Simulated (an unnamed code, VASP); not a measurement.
# BeTeS4 in VASP and in the unnamed code

```
Be Te S
1.0
    -2.90927    3.18493    5.01712
     2.90927   -3.18493    5.01712
     2.90927    3.18493   -5.01712
Be Te S
1 1 4
Cartesian
  2.9093 0.0000 0.0000
  0.0000 0.0000 0.0000
  -1.3103 1.9730 6.1974
  4.2195 1.2119 1.1803
  1.3103 1.9730 3.8368
  1.5990 1.2119 -1.1803
```

Change from the starting cell: species swapped into the BPS4 type (I222, No. 23).

Alike in both runs: functional PBE; k mesh 3 × 3 × 3; occupations gaussian, width 0.15 eV; no spin polarisation.

The unnamed code relaxed the structure, and its values are those at the end. VASP's run is a single point on that final structure, the one shown.

|  | VASP | unnamed code |
| --- | --- | --- |
| version | VASP 6.6.1 | unnamed code |
| potentials or method | VASP PAW PBE potentials, release 64 (Be, Te, S), cutoff 600 eV | scalar-relativistic, plane waves, PAW |
| valence electrons in the cell | 32 | 42 |

```csv
,VASP,unnamed code,unnamed code less VASP
gap on the k mesh at the Fermi level (eV),1.36,1.34,-0.021
least direct gap on the mesh (eV),1.57,1.54,-0.025
pressure (GPa),0.1,0.2,+0.09
rms of the force components (eV/Å),0.038,0.026,-0.0122
```

VASP's potentials hold 32 valence electrons a cell and the unnamed code's 42, so a difference there can come from the potentials and not from the codes.

The k mesh is coarse, so the values compare programs but aren't converged. Neither program's run includes spin-orbit coupling.

Time and hardware:

|  | VASP | unnamed code |
| --- | --- | --- |
| wall time | not given | 29 s |
| run on | 1 core | 1 thread |
| processor | Intel Xeon 6975P-C (Granite Rapids) | AMD EPYC 7R43 (Zen 3) |
| launch command | `mpirun -np 1 vasp_std > vasp.out` | `dft run input.yaml --threads 1 --pin off --max-ram 2560MiB --backend cpu --events-out ev --progress --plain --runs-dir out` |

Each run was timed once on a host shared with other jobs, which can slow it. The unnamed code's time covers its whole relaxation, of 5 steps. The unnamed code was a development build. These times show the scale of the cost.
